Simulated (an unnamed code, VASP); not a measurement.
# BN in VASP and in the unnamed code

```xyz
12
Lattice="1.8123 -1.8123 0.0000 1.8123 0.0000 -1.8123 9.8475 9.8475 9.8475" Properties=species:S:1:pos:R:3 pbc="T T T"
B     4.6817    1.0570    2.8693
B     2.8693    1.0570    1.0570
B     6.4940    2.8693    2.8693
B    10.1187    4.6817    4.6817
B     6.4940    4.6817    4.6817
B     2.8693   -0.7554   -0.7554
N     5.5878    1.9631    1.9631
N     1.9631    1.9631    1.9631
N     5.5878    3.7755    3.7755
N     9.2125    5.5878    5.5878
N     5.5878    5.5878    5.5878
N     1.9631    0.1508    0.1508
```

Alike in both runs: task single point; functional PBE; k mesh 10 × 10 × 2; occupations gaussian, width 0.05 eV; no spin polarisation.

|  | VASP | unnamed code |
| --- | --- | --- |
| version | VASP 6.6.1 | unnamed code |
| potentials or method | VASP PAW PBE potentials, release 64 (B, N) | scalar-relativistic, plane waves, PAW |
| plane-wave cutoff (eV) | 520 | 420 |
| valence electrons in the cell | 48 | 48 |

The unnamed code gave:

```
gap on the k mesh at the Fermi level (eV)                     : none
pressure (GPa)                                                : -2.4
traceless stress, the component that is largest in VASP (GPa) : 1.92
rms of the force components (eV/Å)                            : 0.800
```

Q: Estimate VASP's values.

A: gap on the k mesh at the Fermi level (eV): none; pressure (GPa): -2.2; traceless stress, the component that is largest in VASP (GPa): 1.89; rms of the force components (eV/Å): 0.804.

Atom by atom the forces differ by 0.006 eV/Å (rms over components). A gap of «none» marks a metal or a gap that the smearing closes. With one functional, cell and mesh, what is left measures potentials, basis and numerics.

How long it took:

- unnamed code: 10 s of wall time on 2 threads of an Intel Xeon Platinum 8488C (Sapphire Rapids), started by `dft run input.yaml --threads 2 --pin off --max-ram 5120MiB --backend cpu --events-out ev --progress --plain --runs-dir out`.

Each run was timed once on a shared host, so it is rough. A run may also have computed things that aren't shown. The unnamed code was a development build.
